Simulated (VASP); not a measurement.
A run of VASP 6.6.1:

INCAR

```
SYSTEM = HgSe
PREC = Accurate ; ENCUT = 400
EDIFF = 1E-6 ; ISMEAR = 0
SIGMA = 0.1 ; LREAL = .False.
LASPH = .True. ; NELM = 120
ALGO = Normal ; ISIF = 2
LWAVE = .False. ; LCHARG = .True.
LDIPOL = .True. ; IDIPOL = 3
DIPOL = 0.5 0.5 0.500 ; GGA = PE
IVDW = 12 ; LELF = .True.
LVHAR = .True. ; LVACPOTAV = .True.
NBANDS = 16 ; GGA_COMPAT = .False.
NELMDL = -8
```

File KPOINTS:

```
regular mesh
0
Gamma
  6 6 1
  0 0 0
```

POSCAR

```
HgSe
1.0
    4.2765818126      0.0000000000      0.0000000000
   -2.1382909063      3.7036284911      0.0000000000
    0.0000000000      0.0000000000     28.0000000000
Hg Se
1 1
Direct
    0.3333333333      0.6666666667      0.5090000000
    0.6666666667      0.3333333333      0.4910000000
```

Potentials or basis: VASP PAW PBE potentials, release 64 (Hg, Se).

Launch:

```bash
$ cat potpaw_PBE.64/Hg/POTCAR potpaw_PBE.64/Se/POTCAR > POTCAR
$ mpirun -np 1 vasp_std > vasp.out
```

Hardware: 1 thread of Intel Xeon 8481C (shared host).

How long does it take, and how much memory?

Wall time 2.7 min on 1 thread of Intel Xeon 8481C, on a shared host, peak memory 0.4 GiB. Counts: scf iterations 23, k points 7.
